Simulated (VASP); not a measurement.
Wanted: the native input for a VASP 6.6.1 run.

```yaml
Task: single point
Functional: PBE
Potentials_or_basis: VASP PAW PBE potentials, release 64 (Ba_sv, Te)
Cutoff: 520 eV
k_mesh: 6 × 6 × 6
Occupations: fermi-dirac, width 0.02 eV
Spin: no spin polarisation
Dipole_correction: no
Further_INCAR_settings: ALGO = Normal; EDIFF = 1e-07; NBANDS = 15
```

The structure of BaTe lies in POSCAR:

```
BaTe
1.0
    0.1024392185      3.5323868441      3.5323868441
    3.5323868441      0.1024392185      3.5323868441
    3.6348260626      3.6348260626      0.0000000000
Ba Te
1 1
Direct
    0.0000000000      0.0000000000      0.0000000000
    0.5000000000      0.5000000000      0.5000000000
```

This cell differs from its parent crystal: shear xy strain +5.8%.

These files were run (other wordings do the same):

INCAR

```
ALGO = Normal
EDIFF = 1E-7
ENCUT = 520
GGA = PE
ISIF = 2
ISMEAR = -1
LASPH = True
LCHARG = False
LREAL = False
LWAVE = False
NBANDS = 15
NELM = 100
PREC = Accurate
SIGMA = 0.02
```

KPOINTS

```
k-points
0
Gamma
  6 6 6
```

Potentials or basis: VASP PAW PBE potentials, release 64 (Ba_sv, Te).

Run with:

```sh
$ cat potpaw_PBE.64/Ba_sv/POTCAR potpaw_PBE.64/Te/POTCAR > POTCAR
$ mpirun -np 1 vasp_std > vasp.out
```

Results of the run:

The pressure is 0.3 GPa and the band gap on the k mesh is 1.46 eV (least direct gap 1.82 eV).

Caveat: the cell differs from its parent crystal (shear xy strain +5.8%); spin-orbit coupling is left out, which moves the levels of the heavy elements.

Run time: 2.7 min on 1 thread of Intel Xeon 8259CL, with other jobs on the host, peak memory 0.27 GiB.
